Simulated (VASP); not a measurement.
# CO2 (I-42d) in VASP: single point with PBEsol

Aim: the single point of CO2 with PBEsol.

Program: VASP 6.6.1. These are calculated values, not measurements. Logs are shortened: lines on timing, memory, paths and dates and some standing lists are left out, and cuts for length are marked.

## (1) The cell of the first run

It takes space group I-42d (No. 122, tetragonal). Conventional cell: a = 3.949 Å, b = 3.949 Å, c = 6.149 Å, α = 90.00°, β = 90.00°, γ = 90.00°. O (site symmetry 2) has 2 C at 1.41 Å within 1.9 Å. C (site symmetry -4) has 4 O at 1.41 Å within 1.9 Å.

## (2) Single point, PBEsol

File INCAR:

```
PREC     = Accurate       # precision mode
ENCUT    = 1340           # plane-wave cutoff, eV
EDIFF    = 1E-6           # SCF threshold, eV
ISMEAR   = -1             # smearing method
SIGMA    = 0.05           # smearing width, eV
LREAL    = False          # projectors in reciprocal space
LASPH    = True           # aspherical terms in the spheres
NELM     = 120            # most SCF steps
ALGO     = Normal         # electronic algorithm
ISIF     = 2              # what is computed and relaxed
LWAVE    = False          # write WAVECAR
LCHARG   = False          # write CHGCAR
GGA      = PS             # functional
NBANDS   = 25             # bands
GGA_COMPAT= False
```

File KPOINTS:

```
regular mesh
0
Gamma
  8 8 8
```

File POSCAR:

```
CO2
1.0
   -1.9747270000      1.9747270000      3.0743391600
    1.9747270000     -1.9747270000      3.0743391600
    1.9747270000      1.9747270000     -3.0743391600
O C
4 2
Direct
    0.8750000000      0.9597980000      0.5847980000
    0.3750000000      0.2902020000      0.4152020000
    0.0402020000      0.6250000000      0.9152020000
    0.7097980000      0.1250000000      0.0847980000
    0.0000000000      0.0000000000      0.0000000000
    0.7500000000      0.2500000000      0.5000000000
```

Potentials or basis: VASP PAW PBE potentials, release 64 (O_h, C_h).

Command:

```
> cat potpaw_PBE.64/O_h/POTCAR potpaw_PBE.64/C_h/POTCAR > POTCAR
> mpirun -np 1 vasp_std > vasp.out
```

OUTCAR:

```text
PREC = Accurate
   ENCUT = 1340
   EDIFF = 1E-6
   ISMEAR = -1
   LREAL = False
   LASPH = True
   NELM = 120
   ISIF = 2
   GGA = PS

 ion  position               nearest neighbor table
   1  0.875  0.960  0.585-   5 1.41   6 1.41
   2  0.375  0.290  0.415-   5 1.41   6 1.41
   3  0.040  0.625  0.915-   6 1.41   5 1.41
   4  0.710  0.125  0.085-   5 1.41   6 1.41
   5  0.000  0.000  0.000-   1 1.41   2 1.41   4 1.41   3 1.41
   6  0.750  0.250  0.500-   1 1.41   3 1.41   4 1.41   2 1.41

  LATTYP: Found a body centered tetragonal cell.
 ALAT       =     3.9494540000
 C/A-ratio  =     1.5568426218

  Lattice vectors:

 A1 = (  -1.9747270000,   1.9747270000,   3.0743391600)
 A2 = (   1.9747270000,  -1.9747270000,   3.0743391600)
 A3 = (   1.9747270000,   1.9747270000,  -3.0743391600)

Analysis of symmetry for initial positions (statically):
=====================================================================
 Subroutine PRICEL returns:
 Original cell was already a primitive cell.

 Routine SETGRP: Setting up the symmetry group for a
 body centered tetragonal supercell.

 Subroutine GETGRP returns: Found  8 space group operations
 (whereof  4 operations were pure point group operations)
 out of a pool of 16 trial point group operations.

The static configuration has the point symmetry S_4 .
 The point group associated with its full space group is D_2d.

Analysis of symmetry for dynamics (positions and initial velocities):
=====================================================================
 Subroutine PRICEL returns:
 Original cell was already a primitive cell.

 Routine SETGRP: Setting up the symmetry group for a
 body centered tetragonal supercell.

 Subroutine GETGRP returns: Found  8 space group operations
 (whereof  4 operations were pure point group operations)
 out of a pool of 16 trial point group operations.

The dynamic configuration has the point symmetry S_4 .
 The point group associated with its full space group is D_2d.

 Subroutine INISYM returns: Found  8 space group operations
 (whereof  4 operations are pure point group operations),
 and found     1 'primitive' translations

----------------------------------------------------------------------------------------

                                     Primitive cell

  volume of cell :      47.9541

  direct lattice vectors                    reciprocal lattice vectors
    -1.974727000  1.974727000  3.074339160     0.000000000  0.253199556  0.162636578
     1.974727000 -1.974727000  3.074339160     0.253199556  0.000000000  0.162636578
     1.974727000  1.974727000 -3.074339160     0.253199556  0.253199556  0.000000000

  length of vectors
     4.153390750  4.153390750  4.153390750     0.300933002  0.300933002  0.358078246

  position of ions in fractional coordinates (direct lattice)
     0.875000000  0.959798000  0.584798000
     0.375000000  0.290202000  0.415202000
     0.040202000  0.625000000  0.915202000
     0.709798000  0.125000000  0.084798000
     0.000000000  0.000000000  0.000000000
     0.750000000  0.250000000  0.500000000

  ion indices of the primitive-cell ions
   primitive index   ion index
                 1           1
                 2           2
                 3           3
                 4           4
                 5           5
                 6           6

----------------------------------------------------------------------------------------

 KPOINTS: regular mesh

Automatic generation of k-mesh.
 Grid dimensions read from file:
 generate k-points for:    8    8    8

 Generating k-lattice:

  Cartesian coordinates                     Fractional coordinates (reciprocal lattice)
     0.000000000  0.031649945  0.020329572     0.125000000 -0.000000000  0.000000000
     0.031649945  0.000000000  0.020329572    -0.000000000  0.125000000  0.000000000
     0.031649945  0.031649945  0.000000000     0.000000000  0.000000000  0.125000000

  Length of vectors
     0.037616625  0.037616625  0.044759781

  Shift w.r.t. Gamma in fractional coordinates (k-lattice)
     0.000000000  0.000000000  0.000000000

 Subroutine IBZKPT returns following result:
 ===========================================

 Found     59 irreducible k-points:

 Following reciprocal coordinates:
            Coordinates               Weight
  0.000000  0.000000  0.000000      1.000000
  0.125000 -0.000000  0.000000      8.000000
  0.250000 -0.000000  0.000000      8.000000
  0.375000 -0.000000  0.000000      8.000000
  0.500000 -0.000000  0.000000      4.000000
  0.125000  0.125000  0.000000      8.000000
[... 16 lines left out ...]
  0.250000  0.125000  0.125000     16.000000
  0.375000  0.125000  0.125000      8.000000
 [... further k-points ...]
   k-points           NKPTS =     59   k-points in BZ     NKDIM =     59   number of bands    NBANDS=     25
   number of dos      NEDOS =    301   number of ions     NIONS =      6
   total plane-waves  NPLWV = 125000
   dimension x,y,z NGX =    50 NGY =   50 NGZ =   50
   dimension x,y,z NGXF=   100 NGYF=  100 NGZF=  100
   ions per type =               4   2
   NGX,Y,Z   is equivalent  to a cutoff of  20.01, 20.01, 20.01 a.u.
   NGXF,Y,Z  is equivalent  to a cutoff of  40.03, 40.03, 40.03 a.u.
 SYSTEM =  unknown system
   PREC   = accura    normal or accurate (medium, high low for compatibility)
   ISTART =      0    job   : 0-new  1-cont  2-samecut
   ICHARG =      2    charge: 1-file 2-atom 10-const
   ISPIN  =      1    spin polarized calculation?
   LNONCOLLINEAR =      F non collinear calculations
   LSORBIT =      F    spin-orbit coupling
   LASPH  =      T    aspherical Exc in radial PAW
   ENCUT  = 1340.0 eV  98.49 Ry    9.92 a.u.  12.40 12.40 12.40*2*pi/ulx,y,z
   NELM   =    120;   NELMIN=  2; NELMDL= -5     # of ELM steps
   EDIFF  = 0.1E-05   stopping-criterion for ELM
   LREAL  =      F    real-space projection
   EDIFFG = 0.1E-04   stopping-criterion for IOM
   NSW    =      0    number of steps for IOM
   IBRION =     -1    ionic relax: 0-MD 1-quasi-New 2-CG
   NFREE  =      0    steps in history (QN), initial steepest desc. (CG)
   ISIF   =      2    stress and relaxation
   ISYM   =      2    0-nonsym 1-usesym 2-fastsym
   POTIM  = 0.5000    time-step for ionic-motion
   TEBEG  =    0.0;   TEEND  =   0.0 temperature during run
   PSTRESS=    0.0 pullay stress
   NELECT =      32.0000    total number of electrons
   NUPDOWN=      -1.0000    fix difference up-down
   EMIN   =  10.00;   EMAX   =-10.00  energy-range for DOS
   EFERMI =   0.00;   METHOD = LEGACY
   ISMEAR =    -1;   SIGMA  =   0.05  broadening in eV -4-tet -1-fermi 0-gaus
   EFERMI_NEDOS =   21; number of points for ismear=-14 and -15
   IALGO  =     38    algorithm
   IMIX   =      4    mixing-type and parameters
     AMIX     =   0.40;   BMIX     =  1.00
     AMIX_MAG =   1.60;   BMIX_MAG =  1.00
  volume/ion in A,a.u.               =       7.99        53.94
  Fermi-wavevector in a.u.,A,eV,Ry     =   1.430593  2.703429 27.845646  2.046597
  Thomas-Fermi vector in A             =   2.550422
   LORBIT       =      0    0 simple, 1 ext, 2 COOP (PROOUT), +10 PAW based schemes
   GGA     = PS    functional components
   LHFCALC =     F    Hartree Fock is set to
   AEXX    =    0.0000 exact exchange contribution
   IVDW    =     0    specifies the selected vdW correction
   LEPSILON=     F    determine dielectric tensor
   LRPA    =     F    only Hartree local field effects (RPA)
 non-spin polarized calculation
  energy-cutoff  :     1340.00
  volume of cell :       47.95
 maximum number of plane-waves:      5375
 NGX is ok and might be reduce to    50

 number of electron      31.9999999 magnetization

 Free energy of the ion-electron system (eV)
  ---------------------------------------------------
  ext. energy  EPLUGINS =         0.00000000
  ---------------------------------------------------
  free energy    TOTEN  =       -46.30659181 eV

  energy without entropy =      -46.30659181  energy(sigma->0) =      -46.30659181

 E-fermi :   3.8470     XC(G=0): -11.2705

 val. band max:        2.8174254556   @ k =   0.5000   0.5000   0.5000
 cond. band min:      10.3362312376   @ k =   0.0000   0.0000   0.0000
 fundamental gap:      7.5188057820
 Fermi energy:         3.8470172757

 k-point     1 :       0.0000    0.0000    0.0000
  band No.  band energies     occupation
      1     -20.8929      2.00000
      2     -15.8708      2.00000
      3     -15.8708      2.00000
      4     -15.3935      2.00000
      5     -11.6542      2.00000
      6      -6.6602      2.00000
[... 17 lines left out ...]
     24      17.3535      0.00000
     25      17.3535      0.00000

 k-point     2 :       0.1250   -0.0000    0.0000
  band No.  band energies     occupation
      1     -20.7941      2.00000
      2     -16.1142      2.00000
      3     -15.8965      2.00000
      4     -15.5056      2.00000
      5     -11.3337      2.00000
      6      -6.6603      2.00000
[... 17 lines left out ...]
     24      17.2948      0.00000
     25      17.5083      0.00000

 k-point     3 :       0.2500   -0.0000    0.0000
  band No.  band energies     occupation
      1     -20.5164      2.00000
      2     -16.7918      2.00000
      3     -15.9475      2.00000
      4     -15.6202      2.00000
      5     -10.6708      2.00000
      6      -6.6807      2.00000
[... 552 lines left out ...]
 k-point    23 :       0.2500    0.1250    0.1250
  band No.  band energies     occupation
      1     -19.8812      2.00000
      2     -17.8338      2.00000
      3     -16.0725      2.00000
      4     -15.7825      2.00000
      5      -9.6852      2.00000
      6      -7.3450      2.00000
[... 17 lines left out ...]
     24      16.9469      0.00000
     25      17.4468      0.00000

 k-point    24 :       0.3750    0.1250    0.1250
  band No.  band energies     occupation
      1     -19.6490      2.00000
      2     -18.1507      2.00000
      3     -16.0858      2.00000
      4     -15.8261      2.00000
      5      -9.4475      2.00000
      6      -7.3792      2.00000
[... 17 lines left out ...]
     24      16.7560      0.00000
     25      17.5673      0.00000

 [... further k-points ...]

------------------------ aborting loop because EDIFF is reached ----------------------------------------

  FORCE on cell =-STRESS in cart. coord.  units (eV):
  Direction    XX          YY          ZZ          XY          YZ          ZX
  --------------------------------------------------------------------------------------
  -------------------------------------------------------------------------------------
  Total       -2.8626168     -2.8626168     -4.2489386      0.0000000      0.0000000      0.0000000
  in kB      -95.6418340    -95.6418340   -141.9597238      0.0000000      0.0000000      0.0000000
  external PRESSURE =    -111.0811306 kB  Pullay stress =       0.0000000 kB

 VOLUME and BASIS-vectors are now :
 -----------------------------------------------------------------------------
  energy-cutoff  :     1340.00
  volume of cell :       47.95
      direct lattice vectors                 reciprocal lattice vectors
    -1.974727000  1.974727000  3.074339160     0.000000000  0.253199556  0.162636578
     1.974727000 -1.974727000  3.074339160     0.253199556  0.000000000  0.162636578
     1.974727000  1.974727000 -3.074339160     0.253199556  0.253199556  0.000000000

 POSITION                                       TOTAL-FORCE (eV/Angst)
 -----------------------------------------------------------------------------------
      1.32227      0.98736      3.84292         0.349868      0.000000      0.000000
      0.65246      0.98736      0.76858        -0.349868      0.000000     -0.000000
      2.96209      0.65246     -0.76858        -0.000000     -0.349868     -0.000000
     -0.98736      1.32227      2.30575        -0.000000      0.349868      0.000000
      0.00000      0.00000      0.00000        -0.000000      0.000000      0.000000
     -0.00000      1.97473      1.53717        -0.000000      0.000000      0.000000
 -----------------------------------------------------------------------------------
    total drift:                                0.000000      0.000000     -0.000000

  FREE ENERGIE OF THE ION-ELECTRON SYSTEM (eV)
  ---------------------------------------------------
  free  energy   TOTEN  =       -46.3065918149 eV

  energy  without entropy=      -46.3065918148  energy(sigma->0) =      -46.30659181
```

It took 5.4 min on 1 thread of Intel Xeon Platinum 8259CL at 2.50GHz (Skylake/Cascade Lake), shared host; peak memory 0.47 GiB.

What came out:

```
Free energy            : -46.3066 eV
Pressure               : -11.1 GPa
Largest force          : 0.350 eV/Å
Band gap on the k mesh : 7.52 eV (least direct gap 7.88 eV)
```

Forces on the atoms (eV/Å):
```
O    0.350  0.000  0.000
O   -0.350  0.000  0.000
O    0.000 -0.350  0.000
O    0.000  0.350  0.000
C    0.000  0.000  0.000
C    0.000  0.000  0.000
```

Stress tensor (GPa, compression positive):
```
 -9.56   0.00   0.00
  0.00  -9.56   0.00
  0.00   0.00 -14.20
```

Caveat: the cell stands under tension; the PAW data sets were made with another functional, which shifts forces and pressure a little. A k mesh can miss the band edges.
